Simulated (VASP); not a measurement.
# Sr (I4_1/amd) in VASP: further runs

Aim: see how the results for Sr move with the level of theory and the settings. Levels: LDA, r2SCAN. Tasks: single point.

Everything below comes from runs of VASP 6.6.1. Logs are shortened: lines on timing, memory, paths and dates and some standing lists are left out, and cuts for length are marked.

### 1 The cell of the first run

It takes space group I4_1/amd (No. 141, tetragonal). The conventional cell has a = 7.296 Å, b = 7.296 Å, c = 3.978 Å, α = 90.00°, β = 90.00°, γ = 90.00°. Within 5.0 Å of Sr (site symmetry -4m2) lie 10 Sr at 3.78 to 4.71 Å.

### 2 Single point, LDA (strained)

Input file INCAR:

```
SYSTEM = Sr
ALGO = Fast ; EDIFF = 1E-7
ENCUT = 520 ; ISIF = 2
ISMEAR = 0 ; LASPH = .True.
LCHARG = .False. ; LREAL = .False.
LWAVE = .False. ; NBANDS = 17
NELM = 80 ; PREC = Accurate
SIGMA = 0.1
```

Input file KPOINTS:

```
k-points
0
Gamma
  12 12 12
  0 0 0
```

Input file POSCAR:

```
Sr
1.0
   -3.6480943249      3.6480943249      1.9891082888
    3.6480943249     -3.6480943249      1.9891082888
    3.6480943249      3.6480943249     -1.9891082888
Sr
2
Direct
    0.7500000000      0.2500000000      0.5000000000
    0.0000000000      0.0000000000      0.0000000000
```

Potentials or basis: VASP PAW LDA potentials, release 64 (Sr_sv).

On the command line:

```sh
cat potpaw_LDA.64/Sr_sv/POTCAR > POTCAR
mpirun -np 1 vasp_std > vasp.out
```

OUTCAR:

```text
SYSTEM = Sr
   EDIFF = 1E-7
   ENCUT = 520
   ISIF = 2
   ISMEAR = 0
   LASPH = .True.
   LREAL = .False.
   NELM = 80
   PREC = Accurate

 ion  position               nearest neighbor table
   1  0.750  0.250  0.500-   2 3.78   2 3.78   2 3.78   2 3.78   2 4.71   2 4.71   2 4.71   2 4.71

   2  0.000  0.000  0.000-   1 3.78   1 3.78   1 3.78   1 3.78   1 4.71   1 4.71   1 4.71   1 4.71

  LATTYP: Found a body centered tetragonal cell.
 ALAT       =     7.2961886498
 C/A-ratio  =     0.5452458494

  Lattice vectors:

 A1 = (  -3.6480943249,   3.6480943249,   1.9891082888)
 A2 = (   3.6480943249,  -3.6480943249,   1.9891082888)
 A3 = (   3.6480943249,   3.6480943249,  -1.9891082888)

Analysis of symmetry for initial positions (statically):
=====================================================================
 Subroutine PRICEL returns:
 Original cell was already a primitive cell.

 Routine SETGRP: Setting up the symmetry group for a
 body centered tetragonal supercell.

 Subroutine GETGRP returns: Found 16 space group operations
 (whereof  8 operations were pure point group operations)
 out of a pool of 16 trial point group operations.

The static configuration has the point symmetry D_2d.
 The point group associated with its full space group is D_4h.

Analysis of symmetry for dynamics (positions and initial velocities):
=====================================================================
 Subroutine PRICEL returns:
 Original cell was already a primitive cell.

 Routine SETGRP: Setting up the symmetry group for a
 body centered tetragonal supercell.

 Subroutine GETGRP returns: Found 16 space group operations
 (whereof  8 operations were pure point group operations)
 out of a pool of 16 trial point group operations.

The dynamic configuration has the point symmetry D_2d.
 The point group associated with its full space group is D_4h.

 Subroutine INISYM returns: Found 16 space group operations
 (whereof  8 operations are pure point group operations),
 and found     1 'primitive' translations

----------------------------------------------------------------------------------------

                                     Primitive cell

  volume of cell :     105.8889

  direct lattice vectors                    reciprocal lattice vectors
    -3.648094325  3.648094325  1.989108289     0.000000000  0.137057860  0.251368919
[... 80 lines left out ...]
   ISPIN  =      1    spin polarized calculation?
   LNONCOLLINEAR =      F non collinear calculations
   LSORBIT =      F    spin-orbit coupling
   LASPH  =      T    aspherical Exc in radial PAW
   ENCUT  =  520.0 eV  38.22 Ry    6.18 a.u.  10.28 10.28 10.28*2*pi/ulx,y,z
   NELM   =     80;   NELMIN=  2; NELMDL= -5     # of ELM steps
   EDIFF  = 0.1E-06   stopping-criterion for ELM
   LREAL  =      F    real-space projection
   EDIFFG = 0.1E-05   stopping-criterion for IOM
   NSW    =      0    number of steps for IOM
   IBRION =     -1    ionic relax: 0-MD 1-quasi-New 2-CG
   NFREE  =      0    steps in history (QN), initial steepest desc. (CG)
   ISIF   =      2    stress and relaxation
   ISYM   =      2    0-nonsym 1-usesym 2-fastsym
   POTIM  = 0.5000    time-step for ionic-motion
   TEBEG  =    0.0;   TEEND  =   0.0 temperature during run
   PSTRESS=    0.0 pullay stress
   NELECT =      20.0000    total number of electrons
   NUPDOWN=      -1.0000    fix difference up-down
   EMIN   =  10.00;   EMAX   =-10.00  energy-range for DOS
   EFERMI =   0.00;   METHOD = LEGACY
   ISMEAR =     0;   SIGMA  =   0.10  broadening in eV -4-tet -1-fermi 0-gaus
   EFERMI_NEDOS =   21; number of points for ismear=-14 and -15
   IALGO  =     68    algorithm
   IMIX   =      4    mixing-type and parameters
     AMIX     =   0.40;   BMIX     =  1.00
     AMIX_MAG =   1.60;   BMIX_MAG =  1.00
  volume/ion in A,a.u.               =      52.94       357.29
  Fermi-wavevector in a.u.,A,eV,Ry     =   0.939294  1.775007 12.004043  0.882272
  Thomas-Fermi vector in A             =   2.066591
   LORBIT       =      0    0 simple, 1 ext, 2 COOP (PROOUT), +10 PAW based schemes
   GGA     = CA    functional components
   LHFCALC =     F    Hartree Fock is set to
   AEXX    =    0.0000 exact exchange contribution
   IVDW    =     0    specifies the selected vdW correction
   LEPSILON=     F    determine dielectric tensor
   LRPA    =     F    only Hartree local field effects (RPA)
 non-spin polarized calculation
 RMM-DIIS sequential band-by-band and
 Gauss-broadening in eV      SIGMA  =   0.10
  energy-cutoff  :      520.00
  volume of cell :      105.89
 maximum number of plane-waves:      2891
 NGX is ok and might be reduce to    42

 number of electron      20.0000000 magnetization

 Free energy of the ion-electron system (eV)
  ---------------------------------------------------
  ext. energy  EPLUGINS =         0.00000000
  ---------------------------------------------------
  free energy    TOTEN  =        -3.26372274 eV

  energy without entropy =       -3.24582046  energy(sigma->0) =       -3.25477160

 E-fermi :   1.4149     XC(G=0):  -7.6662

 val. band max:        1.4117170933   @ k =   0.2500   0.1667  -0.0000
 cond. band min:       1.4152975370   @ k =   0.5000   0.0000   0.0000
 fundamental gap:      0.0035804437
 Fermi energy:         1.4149132816

 k-point     1 :       0.0000    0.0000    0.0000
  band No.  band energies     occupation
      1     -35.0274      2.00000
      2     -34.9790      2.00000
      3     -17.2418      2.00000
      4     -17.2418      2.00000
      5     -16.9912      2.00000
      6     -16.9868      2.00000
[... 457 lines left out ...]
      4     -17.1559      2.00000
      5     -17.1279      2.00000
      6     -17.0607      2.00000
[... 9 lines left out ...]
     16       3.9618      0.00000
     17       4.7200      0.00000

 [... further k-points ...]
[... 5 lines left out ...]
  --------------------------------------------------------------------------------------
  -------------------------------------------------------------------------------------
  Total       -0.5472253     -0.5472253     -0.9104092      0.0000000     -0.0000000      0.0000000
  in kB       -8.2799216     -8.2799216    -13.7751605      0.0000000     -0.0000000      0.0000000
  external PRESSURE =     -10.1116679 kB  Pullay stress =       0.0000000 kB

 VOLUME and BASIS-vectors are now :
 -----------------------------------------------------------------------------
  energy-cutoff  :      520.00
  volume of cell :      105.89
      direct lattice vectors                 reciprocal lattice vectors
    -3.648094325  3.648094325  1.989108289     0.000000000  0.137057860  0.251368919
     3.648094325 -3.648094325  1.989108289     0.137057860  0.000000000  0.251368919
     3.648094325  3.648094325 -1.989108289     0.137057860  0.137057860  0.000000000

 POSITION                                       TOTAL-FORCE (eV/Angst)
 -----------------------------------------------------------------------------------
      0.00000      3.64809      0.99455        -0.000000      0.000000      0.000000
      0.00000      0.00000      0.00000         0.000000     -0.000000     -0.000000
 -----------------------------------------------------------------------------------
    total drift:                               -0.000000     -0.000000      0.000000

  FREE ENERGIE OF THE ION-ELECTRON SYSTEM (eV)
  ---------------------------------------------------
  free  energy   TOTEN  =        -3.2637227382 eV

  energy  without entropy=       -3.2458204620  energy(sigma->0) =       -3.25477160
```

OSZICAR:

```text
N       E                     dE             d eps       ncg     rms          rms(c)
DAV:   1     0.101607870765E+03    0.10161E+03   -0.92987E+03  5542   0.102E+03
DAV:   2     0.328929846396E+01   -0.98319E+02   -0.97011E+02  7076   0.225E+02
DAV:   3    -0.316491772421E+01   -0.64542E+01   -0.64233E+01 10237   0.410E+01
[... 11 lines left out ...]
RMM:  15    -0.326372203655E+01   -0.50742E-06   -0.50616E-06  8113   0.528E-03    0.158E-03
RMM:  16    -0.326372234165E+01   -0.30510E-06   -0.31780E-06  7090   0.407E-03    0.104E-03
RMM:  17    -0.326372253367E+01   -0.19202E-06   -0.19739E-06  5894   0.271E-03    0.243E-04
RMM:  18    -0.326372265849E+01   -0.12483E-06   -0.12978E-06  4868   0.201E-03    0.301E-04
RMM:  19    -0.326372273825E+01   -0.79752E-07   -0.83197E-07  4619   0.160E-03
   1 F= -.32637227E+01 E0= -.32547716E+01  d E =-.179023E-01
```

stdout:

```text
POSCAR found type information on POSCAR Sr
[... 23 lines left out ...]
 num prob  num prob  num prob  num prob  num prob  num prob  num prob  num prob WARNING in EDDRMM: call to ZHEGV failed, returncode =   8  4     16
 num prob  num prob WARNING in EDDRMM: call to ZHEGV failed, returncode =   8  4     15
WARNING in EDDRMM: call to ZHEGV failed, returncode =   8  4     15
 num prob  num prob  num prob  num prob  num prob  num prob  num prob  num prob  num prob  num prob  num prob  num prob  num prob  num prob  num prob  num prob  num prob  num prob  num prob  num prob  num prob  num prob  num prob  num prob  num prob  num prob  num prob  num prob  num prob  num prob  num prob  num prob  num prob  num prob  num prob  num prob  num prob  num prob  num prob  num prob  num prob  num prob  num prob  num prob RMM:  19    -0.326372273825E+01   -0.79752E-07   -0.83197E-07  4619   0.160E-03
```

Wall time 3.7 min (1 thread of Intel Xeon 6975P-C (Granite Rapids), shared host); peak memory 0.38 GiB.

What came out:

* Free energy: -3.2637 eV
* Pressure: -1.0 GPa
* Band gap on the k mesh: zero (bands 10 and 11 overlap by 0.60 eV)

Stress tensor (GPa, compression positive):
```
-0.83  0.00  0.00
 0.00 -0.83  0.00
 0.00  0.00 -1.38
```

Levels at points of the mesh, in eV from the Fermi level:
| k point | band 8 | band 9 | band 10 | band 11 | band 12 | band 13 |
| --- | --- | --- | --- | --- | --- | --- |
| (0.00, 0.00, 0.00) | -18.37 | -3.55 | -0.41 | 0.59 | 0.99 | 1.63 |
| (0.50, 0.00, 0.00) | -18.36 | -0.88 | -0.09 | 0.00 | 1.01 | 1.21 |
| (0.50, 0.50, 0.00) | -18.38 | -1.88 | -1.88 | 1.02 | 1.02 | 1.59 |
| (0.50, 0.50, 0.50) | -18.34 | -1.21 | -1.21 | 0.06 | 0.06 | 1.58 |

Caveat: the cell differs from its parent crystal (strained).

### 3 Single point, r2SCAN (strained)

Input file POSCAR:

```
Sr
1.0
   -3.6074726382      3.6074726382      1.9063331888
    3.6074726382     -3.6074726382      1.9063331888
    3.6074726382      3.6074726382     -1.9063331888
Sr
2
Direct
    0.7500000000      0.2500000000      0.5000000000
    0.0000000000      0.0000000000      0.0000000000
```

Input file INCAR.step1:

```
SYSTEM = Sr
PREC = Accurate
ENCUT = 520
ISMEAR = 0
SIGMA = 0.1
LREAL = .FALSE.
LASPH = .TRUE.
NELM = 100
NBANDS = 17
GGA = PE
ALGO = Normal
EDIFF = 1E-4
LWAVE = .TRUE.
LCHARG = .FALSE.
```

Input file INCAR.step2:

```
SYSTEM = Sr
PREC = Accurate
ENCUT = 520
EDIFF = 1E-6
ISMEAR = 0
SIGMA = 0.1
LREAL = .FALSE.
LASPH = .TRUE.
NELM = 100
ALGO = Normal
ISIF = 2
LWAVE = .FALSE.
LCHARG = .FALSE.
METAGGA = R2SCAN
LMIXTAU = .TRUE.
NBANDS = 17
ISTART = 1
```

Input file KPOINTS:

```
regular mesh
0
G
  12 12 12
  0 0 0
```

Potentials or basis: VASP PAW PBE potentials, release 64 (Sr_sv).

On the command line:

```sh
cat potpaw_PBE.64/Sr_sv/POTCAR > POTCAR
cp INCAR.step1 INCAR
mpirun -np 1 vasp_std > vasp.out
cp INCAR.step2 INCAR
mpirun -np 1 vasp_std > vasp.out
```

Wall time 9.5 min (1 thread of Intel Xeon 6975P-C (Granite Rapids), shared host); peak memory 0.43 GiB.

The run converged. Its results:

```
Free energy            : -29.6706 eV
Pressure               : 1.1 GPa
Band gap on the k mesh : zero (bands 10 and 11 overlap by 0.71 eV)
```

Stress tensor (GPa, compression positive):
```
0.75 0.00 0.00
0.00 0.75 0.00
0.00 0.00 1.71
```

Levels at points of the mesh, in eV from the Fermi level:
```csv
k point,band 8,band 9,band 10,band 11,band 12,band 13
"(0.00, 0.00, 0.00)",-19.10,-3.69,-0.50,0.95,1.41,2.04
"(0.50, 0.00, 0.00)",-19.08,-0.70,-0.13,0.04,1.47,1.75
"(0.50, 0.50, 0.00)",-19.10,-1.91,-1.91,1.31,1.31,2.00
"(0.50, 0.50, 0.50)",-19.06,-0.99,-0.99,-0.05,-0.05,2.09
```

Caveat: the cell differs from its parent crystal (strained); the PAW data sets were made with another functional, which shifts forces and pressure a little.
